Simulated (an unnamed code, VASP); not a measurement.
Two plane-wave programs on Mg3TiN3

The input INCAR:

```
SYSTEM = Mg3TiN3
PREC = Accurate
ENCUT = 600
EDIFF = 1E-6
ISMEAR = 0
SIGMA = 0.15
LREAL = .FALSE.
LASPH = .TRUE.
NELM = 150
ALGO = Normal
ISIF = 3
LWAVE = .FALSE.
LCHARG = .FALSE.
ISPIN = 2
MAGMOM = 0 0 0 1 0 0 0
LORBIT = 11
LMAXMIX = 4
GGA = PE
IBRION = 2
NSW = 36
EDIFFG = -0.08
```

The input KPOINTS:

```
Automatic mesh
0
G
  3 3 3
  0 0 0
```

File POSCAR:

```
Mg3TiN3
1.0
    4.7871151800      0.0000000000      0.0000000000
    0.0000000000      4.7871151800      0.0000000000
    0.0000000000      0.0000000000      4.7871151800
Mg Ti N
3 1 3
Direct
    0.0000000000      0.5000000000      0.5000000000
    0.5000000000      0.0000000000      0.5000000000
    0.5000000000      0.5000000000      0.0000000000
    0.0000000000      0.0000000000      0.0000000000
    0.5000000000      0.0000000000      0.0000000000
    0.0000000000      0.5000000000      0.0000000000
    0.0000000000      0.0000000000      0.5000000000
```

Input for the unnamed code:

```yaml
crystal:
  lattice:
    - [4.78711518, 0.0, 0.0]
    - [0.0, 4.78711518, 0.0]
    - [0.0, 0.0, 4.78711518]
  atoms:
    - { symbol: Mg, position: [0.0, 0.5, 0.5] }
    - { symbol: Mg, position: [0.5, 0.0, 0.5] }
    - { symbol: Mg, position: [0.5, 0.5, 0.0] }
    - { symbol: Ti, position: [0.0, 0.0, 0.0], spin: 1.0 }
    - { symbol: "N", position: [0.5, 0.0, 0.0] }
    - { symbol: "N", position: [0.0, 0.5, 0.0] }
    - { symbol: "N", position: [0.0, 0.0, 0.5] }
basis:
  ecutwfc: 420
kpoints:
  mp_grid: { grid: [3, 3, 3] }
hamiltonian:
  xc: pbe
scf:
  occupations: { method: gaussian, width: 0.15 }
  lower_state_search: "off"
output:
  forces: true
  stress: true
  eigenvalues: true
  populations: true
magnetization:
  spin_polarized: true
relax:
  adjacent_minimum: "off"
  f_tol: 0.08
  max_steps: 16
  cell: { stress_tol: 0.8 }
```

Alike in both runs: task relaxation of cell and atoms; functional PBE; k mesh 3 × 3 × 3; occupations gaussian, width 0.15 eV; collinear spin.

```csv
,VASP,unnamed code
version,VASP 6.6.1,unnamed code
potentials or method,"VASP PAW PBE potentials, release 64 (Mg, Ti_sv, N), cutoff 600 eV","scalar-relativistic, plane waves, PAW"
valence electrons in the cell,33,57
```

```csv
,VASP,unnamed code,unnamed code less VASP
"gap on the k mesh at the Fermi level, each at its own relaxed structure (eV)",none,none,-
net moment per atom (μB),0.04,0.04,0.000
size of the moment on the site where the two differ most (μB),0.17,0.14,-0.031
relaxed volume (Å³/atom),11.37,11.41,+0.037
relaxed cell length with the largest relative difference (Å),4.302,4.307,+0.0047
```

Site moments also hang on the region over which each program counts them. A gap of «none» marks a metal or a gap that the smearing closes. VASP's potentials hold 33 valence electrons a cell and the unnamed code's 57, so a difference there can come from the potentials and not from the codes.

The k mesh is coarse, so the values compare programs but aren't converged. Noted on VASP's run: the volume moved by over 15 %.

Run times:

- unnamed code: 19 s of wall time on 1 thread of an Intel Xeon at 2.7 GHz, started by `dft run input.yaml --threads 1 --pin off --max-ram 2560MiB --backend cpu --events-out ev --progress --plain --runs-dir out`.

Each time is that of a single run on a host shared with other jobs, which can slow it. The unnamed code's time covers its whole relaxation, of 5 steps. The unnamed code was a development build.
